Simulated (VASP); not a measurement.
# TiAl14O24 (a cell with a defect) in VASP: notebook

Aim: see how the results for TiAl14O24 (a cell with a defect) move with the level of theory and the settings. Levels: LDA, r2SCAN. Tasks: single point.

All numbers are computed with VASP 6.6.1; they aren't measurements. Logs are shortened: lines on timing, memory, paths and dates and some standing lists are left out, and cuts for length are marked.

## (1) The cell of the first run

The cell holds a defect, 39 atoms: a = 5.181 Å, b = 10.361 Å, c = 10.361 Å, α = 55.29°, β = 55.29°, γ = 55.29°.

## (2) Single point, LDA

INCAR

```
PREC = Accurate
ENCUT = 520
EDIFF = 1E-6
ISMEAR = -1
SIGMA = 0.01
LREAL = Auto
LASPH = True
NELM = 120
ALGO = Normal
ISIF = 2
LWAVE = False
LCHARG = False
GGA = CA
NELECT = 200.0
NBANDS = 124
GGA_COMPAT = False
```

KPOINTS

```
Automatic mesh
0
Gamma
  1 1 1
  0.25 0.25 0.25
```

POSCAR

```
TiAl14O24
1.0
    2.4039417600      1.3879164200      4.3742070900
   -4.8078835200      2.7758328500      8.7484141900
    0.0000000000     -5.5516656900      8.7484141900
Ti Al O
1 14 24
Direct
    0.7499740100      0.3710172000      0.3786183000
    0.1448830600      0.0740567500      0.0762367600
    0.3648141000      0.1651847500      0.1722615000
    0.6436788000      0.3286650100      0.8167323600
    0.8459238700      0.4240997900      0.9332275700
    0.1743802400      0.0711371000      0.5734109500
    0.3293737200      0.1752074900      0.6784056900
    0.6564821600      0.8155131300      0.3245149700
    0.8581923900      0.9319102400      0.4202703400
    0.1601564100      0.5800090900      0.0710351000
    0.3415992200      0.6775305800      0.1687225700
    0.6532067800      0.8234392600      0.8235761600
    0.8493798800      0.9253539400      0.9249916100
    0.1368269600      0.5767436900      0.5836017500
    0.3564972100      0.6731699800      0.6744867300
    0.4538492200      0.0251281800      0.3732995800
    0.9767846100      0.1150464400      0.2744095200
    0.1159824200      0.3727832500      0.1932387600
    0.7527657400      0.2210025100      0.0276897200
    0.2533313700      0.2621350000      0.4866825400
    0.5590529700      0.4877916100      0.1125883300
    0.4394859900      0.0268359500      0.8767308800
    0.9372586200      0.1204027100      0.7887180100
    0.0480277400      0.3757640000      0.7240594400
    0.7522361200      0.1867403900      0.5619211900
    0.2551563900      0.2755187900      0.9686138500
    0.5254472700      0.4744464200      0.6330492400
    0.3842924100      0.5564118300      0.3759432800
    0.9419557900      0.6359450600      0.2611715100
    0.0589377500      0.8756247300      0.2185824300
    0.7508053600      0.7234238800      0.0253234600
    0.2468781700      0.7803418400      0.4734253300
    0.5687332300      0.9682873600      0.1220753200
    0.4425184600      0.5303122900      0.8729234100
    0.9336406100      0.6266895000      0.7803546300
    0.0626916500      0.8722640500      0.7221008500
    0.7488796700      0.7213398800      0.5277994700
    0.2508512900      0.7867781700      0.9621228500
    0.5656615500      0.9597011500      0.6285124400
```

Potentials or basis: VASP PAW LDA potentials, release 64 (Ti_sv, Al, O).

The run is started by

```bash
$ cat potpaw_LDA.64/Ti_sv/POTCAR potpaw_LDA.64/Al/POTCAR potpaw_LDA.64/O/POTCAR > POTCAR
$ mpirun -np 1 vasp_std > vasp.out
```

OUTCAR:

```text
PREC = Accurate
   ENCUT = 520
   EDIFF = 1E-6
   ISMEAR = -1
   LREAL = Auto
   LASPH = True
   NELM = 120
   ISIF = 2
   GGA = CA
   NELECT = 200.0

 ion  position               nearest neighbor table
   1  0.750  0.371  0.379-  25 1.77  28 1.77  18 1.77   7 2.94   6 2.95  14 2.98   3 2.99  11 3.00
                            10 3.01
   2  0.145  0.074  0.076-  30 1.86  19 1.86  22 1.88  17 1.92  26 1.98  33 2.03   3 2.60   9 2.75
                             5 2.80  13 2.83   3 3.22  11 3.27   7 3.28
   3  0.365  0.165  0.172-  18 1.84  19 1.88  16 1.88  17 1.89  33 1.92  26 1.99   2 2.60   8 2.81
                             4 2.85   1 2.99   2 3.22   6 3.32
   4  0.644  0.329  0.817-  27 1.81  26 1.87  23 1.88  24 1.97  34 2.00  19 2.06   5 2.74   7 2.75
                            15 2.75   3 2.85   5 3.25  13 3.29
   5  0.846  0.424  0.933-  21 1.80  26 1.88  35 1.90  19 1.97  34 2.01  24 2.02   4 2.74  10 2.75
                             2 2.80  14 2.81   4 3.25  12 3.26
   6  0.174  0.071  0.573-  20 1.84  25 1.84  16 1.88  39 1.92  36 1.92  23 2.05   7 2.51   9 2.74
                            13 2.83   1 2.95  15 3.28   3 3.32
   7  0.329  0.175  0.678-  20 1.83  25 1.84  24 1.88  22 1.91  23 1.92  39 2.06   6 2.51   4 2.75
                            12 2.83   1 2.94   2 3.28  14 3.32
   8  0.656  0.816  0.325-  29 1.80  32 1.88  33 1.90  37 1.97  30 2.01  16 2.03   9 2.74  11 2.75
                            15 2.80   3 2.81   9 3.25  13 3.26
   9  0.858  0.932  0.420-  17 1.81  32 1.87  39 1.88  16 1.97  30 2.00  37 2.06   8 2.74   6 2.74
                             2 2.75  14 2.85   8 3.25  12 3.29
  10  0.160  0.580  0.071-  18 1.84  29 1.87  34 1.88  21 1.91  31 1.92  38 1.97  11 2.50   5 2.75
                            13 2.78   1 3.01  15 3.27
  11  0.342  0.678  0.169-  28 1.84  21 1.87  30 1.88  29 1.92  31 1.92  38 1.97  10 2.50   8 2.75
                            12 2.78   1 3.00   2 3.27
  12  0.653  0.823  0.824-  39 1.83  35 1.84  38 1.85  31 1.96  36 1.98  22 1.99  13 2.64  11 2.78
                            15 2.82   7 2.83   5 3.26   9 3.29  13 3.29
  13  0.849  0.925  0.925-  23 1.83  33 1.84  38 1.85  31 1.96  36 1.98  22 1.98  12 2.64  10 2.78
                             2 2.83   6 2.83   8 3.26   4 3.29  12 3.29
  14  0.137  0.577  0.584-  28 1.84  37 1.88  24 1.88  27 1.89  35 1.92  32 1.99  15 2.60   5 2.81
                             9 2.85   1 2.98  15 3.22   7 3.32
  15  0.356  0.673  0.674-  34 1.86  37 1.86  36 1.88  27 1.93  32 1.97  35 2.02  14 2.60   4 2.75
                             8 2.80  12 2.82  14 3.22  10 3.27   6 3.28
  16  0.454  0.025  0.373-   6 1.88   3 1.88   9 1.97   8 2.03
  17  0.977  0.115  0.274-   9 1.81   3 1.89   2 1.92
  18  0.116  0.373  0.193-   1 1.77   3 1.84  10 1.84
  19  0.753  0.221  0.028-   2 1.86   3 1.88   5 1.97   4 2.06
  20  0.253  0.262  0.487-   7 1.83   6 1.84
  21  0.559  0.488  0.113-   5 1.80  11 1.87  10 1.91
  22  0.439  0.027  0.877-   2 1.88   7 1.91  13 1.98  12 1.99
  23  0.937  0.120  0.789-  13 1.83   4 1.88   7 1.92   6 2.05
  24  0.048  0.376  0.724-  14 1.88   7 1.88   4 1.97   5 2.02
  25  0.752  0.187  0.562-   1 1.77   6 1.84   7 1.84
  26  0.255  0.276  0.969-   4 1.87   5 1.88   2 1.98   3 1.99
  27  0.525  0.474  0.633-   4 1.81  14 1.89  15 1.93
  28  0.384  0.556  0.376-   1 1.77  14 1.84  11 1.84
  29  0.942  0.636  0.261-   8 1.80  10 1.87  11 1.92
  30  0.059  0.876  0.219-   2 1.86  11 1.88   9 2.00   8 2.01
  31  0.751  0.723  0.025-  10 1.92  11 1.92  12 1.96  13 1.96
  32  0.247  0.780  0.473-   9 1.87   8 1.88  15 1.97  14 1.99
  33  0.569  0.968  0.122-  13 1.84   8 1.90   3 1.92   2 2.03
  34  0.443  0.530  0.873-  15 1.86  10 1.88   4 2.00   5 2.01
  35  0.934  0.627  0.780-  12 1.84   5 1.90  14 1.92  15 2.02
  36  0.063  0.872  0.722-  15 1.88   6 1.92  13 1.98  12 1.98
  37  0.749  0.721  0.528-  15 1.86  14 1.88   8 1.97   9 2.06
  38  0.251  0.787  0.962-  13 1.85  12 1.85  11 1.97  10 1.97
  39  0.566  0.960  0.629-  12 1.83   9 1.88   6 1.92   7 2.06

  LATTYP: Found a base centered monoclinic cell.
 ALAT       =    14.1357249055
 B/A-ratio  =     0.6802457681
 C/A-ratio  =     0.3664920511
 COS(beta)  =    -0.1016821385

  Lattice vectors:

 A1 = (   7.2118252800,  -1.3879164300,  -4.3742071000)
 A2 = (   2.4039417600,   6.9395821100,  -4.3742071000)
 A3 = (   2.4039417600,   1.3879164200,   4.3742070900)

Analysis of symmetry for initial positions (statically):
=====================================================================
 Subroutine PRICEL returns:
 Original cell was already a primitive cell.

 Routine SETGRP: Setting up the symmetry group for a
 base centered monoclinic supercell.

 Subroutine GETGRP returns: Found  1 space group operations
 (whereof  1 operations were pure point group operations)
 out of a pool of  4 trial point group operations.

[... 78 lines left out ...]
                 2           2
                 3           3
                 4           4
                 5           5
                 6           6
[... 31 lines left out ...]
                38          38
                39          39

----------------------------------------------------------------------------------------

 KPOINTS: Automatic mesh

Automatic generation of k-mesh.
 Grid dimensions read from file:
 generate k-points for:    1    1    1

 Generating k-lattice:

  Cartesian coordinates                     Fractional coordinates (reciprocal lattice)
     0.207991728  0.120084080  0.076204287     1.000000000  0.000000000  0.000000000
    -0.103995864  0.060042040  0.038102144    -0.000000000  1.000000000  0.000000000
    -0.000000000 -0.120084080  0.038102144     0.000000000  0.000000000  1.000000000

  Length of vectors
     0.251967932  0.125983966  0.125983966

  Shift w.r.t. Gamma in fractional coordinates (k-lattice)
     0.250000000  0.250000000  0.250000000

 Subroutine IBZKPT returns following result:
 ===========================================

 Found      1 irreducible k-points:

 Following reciprocal coordinates:
            Coordinates               Weight
  0.250000  0.250000  0.250000      2.000000
   k-points           NKPTS =      1   k-points in BZ     NKDIM =      1   number of bands    NBANDS=    124
   number of dos      NEDOS =    301   number of ions     NIONS =     39
   total plane-waves  NPLWV = 256000
   dimension x,y,z NGX =    40 NGY =   80 NGZ =   80
   dimension x,y,z NGXF=    80 NGYF=  160 NGZF=  160
   ions per type =               1  14  24
   NGX,Y,Z   is equivalent  to a cutoff of  12.84, 12.84, 12.84 a.u.
   NGXF,Y,Z  is equivalent  to a cutoff of  25.67, 25.67, 25.67 a.u.
 SYSTEM =  unknown system
   PREC   = accura    normal or accurate (medium, high low for compatibility)
   ISTART =      0    job   : 0-new  1-cont  2-samecut
   ICHARG =      2    charge: 1-file 2-atom 10-const
   ISPIN  =      1    spin polarized calculation?
   LNONCOLLINEAR =      F non collinear calculations
   LSORBIT =      F    spin-orbit coupling
   LASPH  =      T    aspherical Exc in radial PAW
   ENCUT  =  520.0 eV  38.22 Ry    6.18 a.u.   9.63 19.27 19.27*2*pi/ulx,y,z
   NELM   =    120;   NELMIN=  2; NELMDL= -5     # of ELM steps
   EDIFF  = 0.1E-05   stopping-criterion for ELM
   LREAL  =      T    real-space projection
   EDIFFG = 0.1E-04   stopping-criterion for IOM
   NSW    =      0    number of steps for IOM
[... 5 lines left out ...]
   TEBEG  =    0.0;   TEEND  =   0.0 temperature during run
   PSTRESS=    0.0 pullay stress
   NELECT =     200.0000    total number of electrons
   NUPDOWN=      -1.0000    fix difference up-down
   EMIN   =  10.00;   EMAX   =-10.00  energy-range for DOS
   EFERMI =   0.00;   METHOD = LEGACY
   ISMEAR =    -1;   SIGMA  =   0.01  broadening in eV -4-tet -1-fermi 0-gaus
   EFERMI_NEDOS =   21; number of points for ismear=-14 and -15
   IALGO  =     38    algorithm
   IMIX   =      4    mixing-type and parameters
     AMIX     =   0.40;   BMIX     =  1.00
     AMIX_MAG =   1.60;   BMIX_MAG =  1.00
  volume/ion in A,a.u.               =       8.98        60.61
  Fermi-wavevector in a.u.,A,eV,Ry     =   1.358164  2.566558 25.097435  1.844609
  Thomas-Fermi vector in A             =   2.485021
   LORBIT       =      0    0 simple, 1 ext, 2 COOP (PROOUT), +10 PAW based schemes
   GGA     = CA    functional components
   LHFCALC =     F    Hartree Fock is set to
   AEXX    =    0.0000 exact exchange contribution
   IVDW    =     0    specifies the selected vdW correction
   LEPSILON=     F    determine dielectric tensor
   LRPA    =     F    only Hartree local field effects (RPA)
 non-spin polarized calculation
  energy-cutoff  :      520.00
  volume of cell :      350.27
 maximum number of plane-waves:      9444
 NGX is ok and might be reduce to    40
   NGX = 19   NGY = 39   NGZ = 39

 number of electron     200.0000009 magnetization

 Free energy of the ion-electron system (eV)
  ---------------------------------------------------
  ext. energy  EPLUGINS =         0.00000000
  ---------------------------------------------------
  free energy    TOTEN  =      -307.56624200 eV

  energy without entropy =     -307.56624200  energy(sigma->0) =     -307.56624200

 E-fermi :   6.5647     XC(G=0): -11.9754

 val. band max:        6.2836072956   @ k =   0.2500   0.2500   0.2500
 cond. band min:       8.6005380267   @ k =   0.2500   0.2500   0.2500
 fundamental gap:      2.3169307310
 Fermi energy:         6.5647332916

 k-point     1 :       0.2500    0.2500    0.2500
  band No.  band energies     occupation
      1     -50.4953      2.00000
      2     -27.3842      2.00000
      3     -27.3721      2.00000
      4     -27.0479      2.00000
      5     -13.6583      2.00000
      6     -12.6819      2.00000
[... 104 lines left out ...]
    111      14.5197      0.00000
    112      14.6326      0.00000
 [bands above 112 left out]

------------------------ aborting loop because EDIFF is reached ----------------------------------------

  FORCE on cell =-STRESS in cart. coord.  units (eV):
  Direction    XX          YY          ZZ          XY          YZ          ZX
  --------------------------------------------------------------------------------------
  -------------------------------------------------------------------------------------
  Total       15.3757317     15.1663832      1.6975364     -0.3163804     -0.4214499     -0.3915255
  in kB       70.3312825     69.3736856      7.7648279     -1.4471791     -1.9277854     -1.7909062
  external PRESSURE =      49.1565987 kB  Pullay stress =       0.0000000 kB

 VOLUME and BASIS-vectors are now :
 -----------------------------------------------------------------------------
  energy-cutoff  :      520.00
  volume of cell :      350.27
      direct lattice vectors                 reciprocal lattice vectors
     2.403941760  1.387916420  4.374207090     0.207991728  0.120084080  0.076204287
    -4.807883520  2.775832850  8.748414190    -0.103995864  0.060042040  0.038102144
     0.000000000 -5.551665690  8.748414190    -0.000000000 -0.120084080  0.038102144

 POSITION                                       TOTAL-FORCE (eV/Angst)
 -----------------------------------------------------------------------------------
      0.01909     -0.03118      9.83866         0.003085      0.035738     -0.006166
     -0.00777     -0.01659      1.94858        -0.006113      0.010817      0.031303
      0.08280      0.00852      4.54789        -0.077320     -0.014848      0.012233
     -0.03282     -2.72853     12.83599         0.020804     -0.004429      0.022449
     -0.00547     -2.82967     15.57471        -0.007470     -0.007110     -0.019012
      0.07718     -2.74390      6.40155        -0.040642     -0.023028     -0.026552
[... 31 lines left out ...]
     -3.17971     -2.80926     16.39739         0.059838     -0.079044     -0.000418
     -3.25431     -0.04023     16.36867        -0.104047     -0.014152      0.029980
 -----------------------------------------------------------------------------------
    total drift:                               -0.002762      0.016894     -0.008962

  FREE ENERGIE OF THE ION-ELECTRON SYSTEM (eV)
  ---------------------------------------------------
  free  energy   TOTEN  =      -307.5662419956 eV

  energy  without entropy=     -307.5662419956  energy(sigma->0) =     -307.56624200
```

Run time: 86 s. Hardware: 1 thread of Intel Xeon 8481C, shared host; peak memory 0.41 GiB.

What came out:

| Quantity | Value |
| --- | --- |
| Free energy | -307.5662 eV |
| Largest force | 0.341 eV/Å |

Forces in eV/Å, atoms in the order of the input:
```
Ti   0.003  0.036 -0.006
Al  -0.006  0.011  0.031
Al  -0.077 -0.015  0.012
Al   0.021 -0.004  0.022
Al  -0.007 -0.007 -0.019
Al  -0.041 -0.023 -0.027
Al   0.030  0.044  0.000
Al  -0.011 -0.012  0.018
Al   0.009 -0.032 -0.017
Al   0.027 -0.084 -0.006
Al   0.027 -0.059  0.003
Al  -0.017 -0.006 -0.014
Al  -0.003 -0.014  0.014
Al   0.017  0.062 -0.008
Al   0.017  0.015 -0.030
O    0.117  0.010 -0.034
O    0.268  0.156 -0.049
O   -0.049 -0.069 -0.033
O   -0.027  0.088 -0.026
O    0.160 -0.300  0.012
O   -0.219  0.183 -0.068
O    0.089 -0.002 -0.009
O    0.044  0.090  0.003
O   -0.044 -0.105  0.004
O   -0.048  0.041  0.004
O    0.048 -0.093 -0.004
O   -0.216 -0.181  0.075
O    0.089  0.003  0.025
O   -0.029  0.297  0.072
O   -0.046 -0.060 -0.009
O   -0.061  0.122  0.001
O    0.052 -0.081 -0.013
O   -0.114  0.007 -0.007
O    0.089  0.009  0.010
O    0.051  0.085  0.007
O   -0.048 -0.078  0.008
O   -0.047  0.059  0.025
O    0.060 -0.079  0.000
O   -0.104 -0.014  0.030
```

Levels at points of the mesh, in eV from the Fermi level:
| k point | band 98 | band 99 | band 100 | band 101 | band 102 | band 103 |
| --- | --- | --- | --- | --- | --- | --- |
| (0.25, 0.25, 0.25) | -1.12 | -0.87 | -0.28 | 2.04 | 2.11 | 2.27 |

Caveat: the k points lie up to 1.22 Å⁻¹ apart, too coarse for converged energies, forces and pressures; the cell carries a net charge on a neutralising background, which shifts energy and pressure; the cell is charged against a uniform background, so pressure and absolute levels hang on convention.

## (3) Single point, r2SCAN

POSCAR is that of step 2.

INCAR.step1

```
SYSTEM = TiAl14O24
PREC = Accurate
ENCUT = 580
ISMEAR = -1
SIGMA = 0.01
LREAL = Auto
LASPH = .TRUE.
NELM = 120
NBANDS = 124
NELECT = 200.0
GGA = PE
ALGO = Normal
EDIFF = 1E-5
LWAVE = .TRUE.
LCHARG = .FALSE.
GGA_COMPAT = .FALSE.
```

INCAR.step2

```
SYSTEM = TiAl14O24
PREC = Accurate
ENCUT = 580
EDIFF = 1E-6
ISMEAR = -1
SIGMA = 0.01
LREAL = Auto
LASPH = .TRUE.
NELM = 120
ALGO = Normal
ISIF = 2
LWAVE = .FALSE.
LCHARG = .FALSE.
METAGGA = R2SCAN
LMIXTAU = .TRUE.
NBANDS = 124
NELECT = 200.0
ISTART = 1
GGA_COMPAT = .FALSE.
```

KPOINTS is that of step 2.

Potentials or basis: VASP PAW PBE potentials, release 64 (Ti_sv, Al, O).

The run is started by

```bash
$ cat potpaw_PBE.64/Ti_sv/POTCAR potpaw_PBE.64/Al/POTCAR potpaw_PBE.64/O/POTCAR > POTCAR
$ cp INCAR.step1 INCAR
$ mpirun -np 1 vasp_std > vasp.out
$ cp INCAR.step2 INCAR
$ mpirun -np 1 vasp_std > vasp.out
```

Run time: 10 min. Hardware: 1 thread of Intel Xeon 8481C, shared host; peak memory 0.71 GiB.

The run converged. Its results:

| Quantity | Value |
| --- | --- |
| Free energy | -359.5377 eV |
| Largest force | 0.299 eV/Å |

Forces in eV/Å, atoms in the order of the input:
```
Ti   0.006  0.036 -0.006
Al  -0.020  0.010  0.055
Al  -0.053  0.009 -0.015
Al   0.021 -0.002  0.037
Al  -0.010 -0.023 -0.033
Al  -0.026 -0.026  0.037
Al   0.023  0.030 -0.067
Al   0.004 -0.017  0.030
Al   0.007 -0.029 -0.031
Al   0.046 -0.062  0.042
Al  -0.002 -0.063 -0.046
Al  -0.023  0.004 -0.004
Al  -0.008 -0.006  0.005
Al  -0.017  0.051  0.020
Al   0.026  0.027 -0.055
O    0.036  0.011 -0.022
O    0.229  0.097 -0.054
O    0.017  0.063 -0.023
O    0.015  0.024 -0.012
O    0.136 -0.266  0.011
O   -0.149  0.182 -0.072
O    0.039 -0.010 -0.002
O    0.029  0.058  0.015
O   -0.001 -0.036 -0.014
O    0.024 -0.086  0.006
O    0.018 -0.035 -0.014
O   -0.146 -0.177  0.086
O   -0.056  0.011  0.013
O   -0.064  0.238  0.078
O   -0.017  0.000 -0.004
O   -0.033  0.074  0.002
O    0.019 -0.026 -0.005
O   -0.061  0.005 -0.002
O    0.021  0.013  0.006
O    0.026  0.037  0.005
O   -0.013 -0.040 -0.003
O   -0.013 -0.009  0.011
O    0.041 -0.049  0.000
O   -0.068 -0.018  0.022
```

Levels at points of the mesh, in eV from the Fermi level:
| k point | band 97 | band 98 | band 99 | band 100 | band 101 | band 102 | band 103 | band 104 |
| --- | --- | --- | --- | --- | --- | --- | --- | --- |
| (0.25, 0.25, 0.25) | -1.27 | -1.19 | -0.91 | -0.28 | 2.33 | 2.40 | 2.54 | 3.90 |

Caveat: the k points lie up to 1.22 Å⁻¹ apart, too coarse for converged energies, forces and pressures; the cell carries a net charge on a neutralising background, which shifts energy and pressure; the cell is charged against a uniform background, so pressure and absolute levels hang on convention; the PAW data sets were made with another functional, which shifts forces and pressure a little.
